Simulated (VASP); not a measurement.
The system is ScTa.

```xyz
2
Lattice="3.2545 0.0000 0.0000 0.0000 3.2545 0.0000 0.0000 0.0000 3.0925" Properties=species:S:1:pos:R:3 pbc="T T T"
Sc    1.6273    1.6273    1.8458
Ta    0.0000    0.0000    2.7929
```

* Program: VASP 6.6.1
* Task: relaxation of cell and atoms
* Functional: PBE
* Potentials or basis: VASP PAW PBE potentials, release 64 (Sc_sv, Ta_pv)
* Cutoff: 500 eV
* k mesh: 6 × 6 × 6
* Occupations: gaussian, width 0.1 eV
* Spin: no spin polarisation

At the start: pressure 36.3 GPa; volume 16.38 Å³/atom.

Task: Where does the relaxation end?

Result: Over 11 steps the energy falls by 1016.9 meV/atom and the volume is 20.27 Å³/atom (+23.8 %); space group P4mm (No. 99, to 0.1 Å) before, P4/mmm (No. 123, to 0.1 Å).

Step by step:
```
step  energy change (eV)  largest force (eV/Å)  pressure (GPa)  volume (Å³)
   1              0.0000                3.4214           36.31        32.76
   2             -1.0562                0.6888          -16.50        53.36
   3             -1.5460                1.5940           -5.62        44.32
   4             -1.5462                1.6281           -5.11        44.06
   5             -1.8757                1.0549           -2.22        41.73
   6             -1.8965                0.4604           10.21        37.39
   7             -2.0042                0.4828            2.32        39.66
   8             -2.0096                0.2899            3.88        39.11
   9             -2.0221                0.1754           -2.09        41.44
  10             -2.0327                0.0055            0.16        40.47
  11             -2.0339                0.0133           -0.07        40.54
```

Final structure:
```
CELL_PARAMETERS angstrom
3.73850 0.00000 0.00000
0.00000 3.73850 0.00000
0.00000 0.00000 2.90045
ATOMIC_POSITIONS crystal
Sc 0.50000 0.50000 0.50046
Ta 0.00000 0.00000 0.99954
```

Caveat: the volume moved by over 15 % at a fixed basis, so the end points are rough.

Timing: the PBE cell relaxation behind this (2 atoms in its input) needed 2.1 min on one MPI rank of Intel Xeon 8481C. The command was `mpirun -np 1 vasp_std > vasp.out`. The host was shared, so the time is rough.
